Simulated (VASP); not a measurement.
# Hg (R-3m) in VASP: single point with LDA

Aim: the single point of Hg with LDA.

Everything below comes from runs of VASP 6.6.1. Logs are shortened: lines on timing, memory, paths and dates and some standing lists are left out, and cuts for length are marked.

### 1 The cell of the first run

It takes space group R-3m (No. 166, trigonal). The conventional cell has a = 3.460 Å, b = 3.460 Å, c = 6.702 Å, α = 90.00°, β = 90.00°, γ = 120.00°. Within 3.9 Å of Hg (site symmetry -3m) lie 12 Hg at 3.00 to 3.46 Å.

### 2 Single point, LDA

File INCAR:

```
SYSTEM = Hg
PREC     = Accurate       ! precision mode
ENCUT    = 550            ! plane-wave cutoff, eV
EDIFF    = 1E-6           ! SCF threshold, eV
ISMEAR   = 0              ! smearing method
SIGMA    = 0.15           ! smearing width, eV
LREAL    = .False.        ! projectors in reciprocal space
LASPH    = .True.         ! aspherical terms in the spheres
NELM     = 120            ! most SCF steps
ALGO     = Normal         ! electronic algorithm
ISIF     = 2              ! what is computed and relaxed
LWAVE    = .False.        ! write WAVECAR
LCHARG   = .False.        ! write CHGCAR
NBANDS   = 16             ! bands
GGA_COMPAT= .False.
```

File KPOINTS:

```
Automatic mesh
0
Gamma
  18 18 18
  0 0 0
```

File POSCAR:

```
Hg
1.0
    1.7300004553      0.9988162286      2.2340000000
   -1.7300004553      0.9988162286      2.2340000000
    0.0000000000     -1.9976324571      2.2340000000
Hg
1
Direct
    0.0000000000      0.0000000000      0.0000000000
```

Potentials or basis: VASP PAW LDA potentials, release 64 (Hg_sv_GW).

Run with:

```console
$ cat potpaw_LDA.64/Hg_sv_GW/POTCAR > POTCAR
$ mpirun -np 1 vasp_std > vasp.out
```

OUTCAR:

```text
SYSTEM = Hg
   PREC = Accurate
   ENCUT = 550
   EDIFF = 1E-6
   ISMEAR = 0
   LREAL = .False.
   LASPH = .True.
   NELM = 120
   ISIF = 2

 ion  position               nearest neighbor table
   1  0.000  0.000  0.000-

  LATTYP: Found a trigonal (rhomboedric) cell.
 ALAT       =     2.9968802835
 COS(alpha) =     0.3335253405

  Lattice vectors:

 A1 = (   1.7300004553,   0.9988162286,   2.2340000000)
 A2 = (  -1.7300004553,   0.9988162286,   2.2340000000)
 A3 = (   0.0000000000,  -1.9976324571,   2.2340000000)

Analysis of symmetry for initial positions (statically):
=====================================================================
 Subroutine PRICEL returns:
 Original cell was already a primitive cell.

 Routine SETGRP: Setting up the symmetry group for a
 trigonal (rhombohedral) supercell.

 Subroutine GETGRP returns: Found 12 space group operations
 (whereof 12 operations were pure point group operations)
 out of a pool of 12 trial point group operations.

The static configuration has the point symmetry D_3d.

Analysis of symmetry for dynamics (positions and initial velocities):
=====================================================================
 Subroutine PRICEL returns:
 Original cell was already a primitive cell.

 Routine SETGRP: Setting up the symmetry group for a
 trigonal (rhombohedral) supercell.

 Subroutine GETGRP returns: Found 12 space group operations
 (whereof 12 operations were pure point group operations)
 out of a pool of 12 trial point group operations.

The dynamic configuration has the point symmetry D_3d.

 Subroutine INISYM returns: Found 12 space group operations
 (whereof 12 operations are pure point group operations),
 and found     1 'primitive' translations

----------------------------------------------------------------------------------------

                                     Primitive cell

  volume of cell :      23.1615

  direct lattice vectors                    reciprocal lattice vectors
     1.730000455  0.998816229  2.234000000     0.289017265  0.166864196  0.149209191
    -1.730000455  0.998816229  2.234000000    -0.289017265  0.166864196  0.149209191
     0.000000000 -1.997632457  2.234000000     0.000000000 -0.333728391  0.149209191

  length of vectors
     2.996880284  2.996880284  2.996880284     0.365565346  0.365565346  0.365565346

  position of ions in fractional coordinates (direct lattice)
     0.000000000  0.000000000  0.000000000

  ion indices of the primitive-cell ions
   primitive index   ion index
                 1           1

----------------------------------------------------------------------------------------

 KPOINTS: Automatic mesh

Automatic generation of k-mesh.
 Grid dimensions read from file:
 generate k-points for:   18   18   18

 Generating k-lattice:

  Cartesian coordinates                     Fractional coordinates (reciprocal lattice)
     0.016056515  0.009270233  0.008289400     0.055555556  0.000000000  0.000000000
    -0.016056515  0.009270233  0.008289400     0.000000000  0.055555556  0.000000000
     0.000000000 -0.018540466  0.008289400     0.000000000  0.000000000  0.055555556

  Length of vectors
     0.020309186  0.020309186  0.020309186

  Shift w.r.t. Gamma in fractional coordinates (k-lattice)
     0.000000000  0.000000000  0.000000000

 Subroutine IBZKPT returns following result:
 ===========================================

 Found    580 irreducible k-points:

 Following reciprocal coordinates:
            Coordinates               Weight
  0.000000  0.000000  0.000000      1.000000
  0.055556  0.000000 -0.000000      6.000000
  0.111111  0.000000 -0.000000      6.000000
  0.166667 -0.000000 -0.000000      6.000000
  0.222222  0.000000 -0.000000      6.000000
  0.277778 -0.000000 -0.000000      6.000000
[... 16 lines left out ...]
 -0.277778  0.055556  0.000000     12.000000
 -0.222222  0.055556  0.000000     12.000000
 [... further k-points ...]
   k-points           NKPTS =    580   k-points in BZ     NKDIM =    580   number of bands    NBANDS=     16
   number of dos      NEDOS =    301   number of ions     NIONS =      1
   total plane-waves  NPLWV =  13824
   dimension x,y,z NGX =    24 NGY =   24 NGZ =   24
   dimension x,y,z NGXF=    48 NGYF=   48 NGZF=   48
   ions per type =               1
   NGX,Y,Z   is equivalent  to a cutoff of  13.31, 13.31, 13.31 a.u.
   NGXF,Y,Z  is equivalent  to a cutoff of  26.63, 26.63, 26.63 a.u.
 SYSTEM =  Hg
   PREC   = accura    normal or accurate (medium, high low for compatibility)
   ISTART =      0    job   : 0-new  1-cont  2-samecut
   ICHARG =      2    charge: 1-file 2-atom 10-const
   ISPIN  =      1    spin polarized calculation?
   LNONCOLLINEAR =      F non collinear calculations
   LSORBIT =      F    spin-orbit coupling
   LASPH  =      T    aspherical Exc in radial PAW
   ENCUT  =  550.0 eV  40.42 Ry    6.36 a.u.   5.73  5.73  5.73*2*pi/ulx,y,z
   NELM   =    120;   NELMIN=  2; NELMDL= -5     # of ELM steps
   EDIFF  = 0.1E-05   stopping-criterion for ELM
   LREAL  =      F    real-space projection
   EDIFFG = 0.1E-04   stopping-criterion for IOM
   NSW    =      0    number of steps for IOM
   IBRION =     -1    ionic relax: 0-MD 1-quasi-New 2-CG
   NFREE  =      0    steps in history (QN), initial steepest desc. (CG)
   ISIF   =      2    stress and relaxation
   ISYM   =      2    0-nonsym 1-usesym 2-fastsym
   POTIM  = 0.5000    time-step for ionic-motion
   TEBEG  =    0.0;   TEEND  =   0.0 temperature during run
   PSTRESS=    0.0 pullay stress
   NELECT =      20.0000    total number of electrons
   NUPDOWN=      -1.0000    fix difference up-down
   EMIN   =  10.00;   EMAX   =-10.00  energy-range for DOS
   EFERMI =   0.00;   METHOD = LEGACY
   ISMEAR =     0;   SIGMA  =   0.15  broadening in eV -4-tet -1-fermi 0-gaus
   EFERMI_NEDOS =   21; number of points for ismear=-14 and -15
   IALGO  =     38    algorithm
   IMIX   =      4    mixing-type and parameters
     AMIX     =   0.40;   BMIX     =  1.00
     AMIX_MAG =   1.60;   BMIX_MAG =  1.00
  volume/ion in A,a.u.               =      23.16       156.30
  Fermi-wavevector in a.u.,A,eV,Ry     =   1.558940  2.945970 33.066159  2.430294
  Thomas-Fermi vector in A             =   2.662371
   LORBIT       =      0    0 simple, 1 ext, 2 COOP (PROOUT), +10 PAW based schemes
   GGA     = CA    functional components
   LHFCALC =     F    Hartree Fock is set to
   AEXX    =    0.0000 exact exchange contribution
   IVDW    =     0    specifies the selected vdW correction
   LEPSILON=     F    determine dielectric tensor
   LRPA    =     F    only Hartree local field effects (RPA)
 non-spin polarized calculation
 Gauss-broadening in eV      SIGMA  =   0.15
  energy-cutoff  :      550.00
  volume of cell :       23.16
 maximum number of plane-waves:       695
   NGX = 11   NGY = 11   NGZ = 11

 number of electron      19.9999993 magnetization

 Free energy of the ion-electron system (eV)
  ---------------------------------------------------
  ext. energy  EPLUGINS =         0.00000000
  ---------------------------------------------------
  free energy    TOTEN  =        -0.97446573 eV

  energy without entropy =       -0.97081859  energy(sigma->0) =       -0.97264216

 E-fermi :   5.9643     XC(G=0): -11.8041

 val. band max:        5.9590986032   @ k =  -0.3333   0.3889   0.3333
 cond. band min:       5.9745844361   @ k =  -0.4444   0.5000   0.2222
 fundamental gap:      0.0154858329
 Fermi energy:         5.9642552718

 k-point     1 :       0.0000    0.0000    0.0000
  band No.  band energies     occupation
      1    -108.6240      2.00000
      2     -57.2117      2.00000
      3     -57.2049      2.00000
      4     -57.2049      2.00000
      5      -3.4416      2.00000
      6      -1.8299      2.00000
[... 8 lines left out ...]
     15      24.3665      0.00000
     16      24.3665      0.00000

 k-point     2 :       0.0556    0.0000   -0.0000
  band No.  band energies     occupation
      1    -108.6240      2.00000
      2     -57.2127      2.00000
      3     -57.2057      2.00000
      4     -57.2049      2.00000
      5      -3.3706      2.00000
      6      -1.8248      2.00000
[... 8 lines left out ...]
     15      24.2345      0.00000
     16      24.5366      0.00000

 k-point     3 :       0.1111    0.0000   -0.0000
  band No.  band energies     occupation
      1    -108.6239      2.00000
      2     -57.2160      2.00000
      3     -57.2071      2.00000
      4     -57.2048      2.00000
      5      -3.1695      2.00000
      6      -1.8116      2.00000
[... 8 lines left out ...]
     15      23.9058      0.00000
     16      25.1538      0.00000

 k-point     4 :       0.1667   -0.0000   -0.0000
  band No.  band energies     occupation
      1    -108.6237      2.00000
      2     -57.2223      2.00000
      3     -57.2079      2.00000
      4     -57.2046      2.00000
      5      -2.8854      2.00000
      6      -1.7966      2.00000
[... 8 lines left out ...]
     15      23.5747      0.00000
     16      24.9297      0.00000

 k-point     5 :       0.2222    0.0000   -0.0000
  band No.  band energies     occupation
      1    -108.6234      2.00000
      2     -57.2307      2.00000
      3     -57.2083      2.00000
      4     -57.2043      2.00000
      5      -2.6210      2.00000
      6      -1.7877      2.00000
[... 8 lines left out ...]
     15      23.4901      0.00000
     16      24.4136      0.00000

 k-point     6 :       0.2778   -0.0000   -0.0000
  band No.  band energies     occupation
      1    -108.6231      2.00000
      2     -57.2399      2.00000
      3     -57.2086      2.00000
      4     -57.2042      2.00000
      5      -2.4702      2.00000
      6      -1.7906      2.00000
[... 8 lines left out ...]
     15      23.4122      0.00000
     16      23.9462      0.00000

 k-point     7 :       0.3333   -0.0000   -0.0000
  band No.  band energies     occupation
      1    -108.6229      2.00000
      2     -57.2486      2.00000
      3     -57.2089      2.00000
      4     -57.2040      2.00000
      5      -2.4182      2.00000
      6      -1.8049      2.00000
[... 8 lines left out ...]
     15      23.5592      0.00000
     16      23.6340      0.00000

 k-point     8 :       0.3889    0.0000   -0.0000
  band No.  band energies     occupation
      1    -108.6227      2.00000
      2     -57.2556      2.00000
      3     -57.2090      2.00000
      4     -57.2038      2.00000
      5      -2.4127      2.00000
      6      -1.8246      2.00000
[... 8 lines left out ...]
     15      23.5391      0.00000
     16      23.9371      0.00000

 k-point     9 :       0.4444    0.0000   -0.0000
  band No.  band energies     occupation
      1    -108.6226      2.00000
      2     -57.2603      2.00000
      3     -57.2091      2.00000
      4     -57.2037      2.00000
      5      -2.4203      2.00000
      6      -1.8410      2.00000
[... 8 lines left out ...]
     15      23.5045      0.00000
     16      24.2650      0.00000
[... 172 lines left out ...]
 k-point    19 :       0.5000    0.0556   -0.0000
  band No.  band energies     occupation
      1    -108.6225      2.00000
      2     -57.2619      2.00000
      3     -57.2099      2.00000
      4     -57.2042      2.00000
      5      -2.3803      2.00000
      6      -1.8309      2.00000
[... 8 lines left out ...]
     15      23.8438      0.00000
     16      24.7194      0.00000

 k-point    20 :      -0.4444    0.0556    0.0000
  band No.  band energies     occupation
      1    -108.6225      2.00000
      2     -57.2604      2.00000
      3     -57.2100      2.00000
      4     -57.2043      2.00000
      5      -2.3796      2.00000
      6      -1.8285      2.00000
[... 8 lines left out ...]
     15      23.8607      0.00000
     16      24.6696      0.00000

 k-point    21 :      -0.3889    0.0556    0.0000
  band No.  band energies     occupation
      1    -108.6226      2.00000
      2     -57.2558      2.00000
      3     -57.2102      2.00000
      4     -57.2044      2.00000
      5      -2.3719      2.00000
      6      -1.8146      2.00000
[... 8 lines left out ...]
     15      23.7098      0.00000
     16      24.6082      0.00000

 k-point    22 :      -0.3333    0.0556    0.0000
  band No.  band energies     occupation
      1    -108.6228      2.00000
      2     -57.2489      2.00000
      3     -57.2102      2.00000
      4     -57.2046      2.00000
      5      -2.3694      2.00000
      6      -1.7955      2.00000
[... 8 lines left out ...]
     15      23.3255      0.00000
     16      24.7374      0.00000

 k-point    23 :      -0.2778    0.0556    0.0000
  band No.  band energies     occupation
      1    -108.6231      2.00000
      2     -57.2403      2.00000
      3     -57.2101      2.00000
      4     -57.2048      2.00000
      5      -2.3989      2.00000
      6      -1.7801      2.00000
[... 8 lines left out ...]
     15      23.6480      0.00000
     16      24.9755      0.00000

 k-point    24 :      -0.2222    0.0556    0.0000
  band No.  band energies     occupation
      1    -108.6233      2.00000
      2     -57.2312      2.00000
      3     -57.2098      2.00000
      4     -57.2050      2.00000
      5      -2.5105      2.00000
      6      -1.7758      2.00000
[... 8 lines left out ...]
     15      24.2673      0.00000
     16      24.9435      0.00000

 [... further k-points ...]
[... 5 lines left out ...]
  --------------------------------------------------------------------------------------
  -------------------------------------------------------------------------------------
  Total       -0.1915176     -0.1915176     -0.3756457      0.0000000     -0.0000000      0.0000000
  in kB      -13.2480834    -13.2480834    -25.9850012      0.0000000     -0.0000000      0.0000000
  external PRESSURE =     -17.4937227 kB  Pullay stress =       0.0000000 kB

 VOLUME and BASIS-vectors are now :
 -----------------------------------------------------------------------------
  energy-cutoff  :      550.00
  volume of cell :       23.16
      direct lattice vectors                 reciprocal lattice vectors
     1.730000455  0.998816229  2.234000000     0.289017265  0.166864196  0.149209191
    -1.730000455  0.998816229  2.234000000    -0.289017265  0.166864196  0.149209191
     0.000000000 -1.997632457  2.234000000     0.000000000 -0.333728391  0.149209191

 POSITION                                       TOTAL-FORCE (eV/Angst)
 -----------------------------------------------------------------------------------
      0.00000      0.00000      0.00000         0.000000     -0.000000     -0.000000
 -----------------------------------------------------------------------------------
    total drift:                                0.000000     -0.000000      0.000000

  FREE ENERGIE OF THE ION-ELECTRON SYSTEM (eV)
  ---------------------------------------------------
  free  energy   TOTEN  =        -0.9744657267 eV

  energy  without entropy=       -0.9708185903  energy(sigma->0) =       -0.97264216
```

Run time: 52 s. Hardware: 1 thread of Intel Xeon 6975P-C (Granite Rapids), shared host; peak memory 0.36 GiB.

Results:

- Free energy: -0.9745 eV
- Pressure: -1.7 GPa
- Band gap on the k mesh: zero (bands 10 and 11 overlap by 3.26 eV)

Stress tensor (GPa, compression positive):
```
-1.32  0.00  0.00
 0.00 -1.32  0.00
 0.00  0.00 -2.60
```

Caveat: spin-orbit coupling is left out, which moves the levels of the heavy elements.
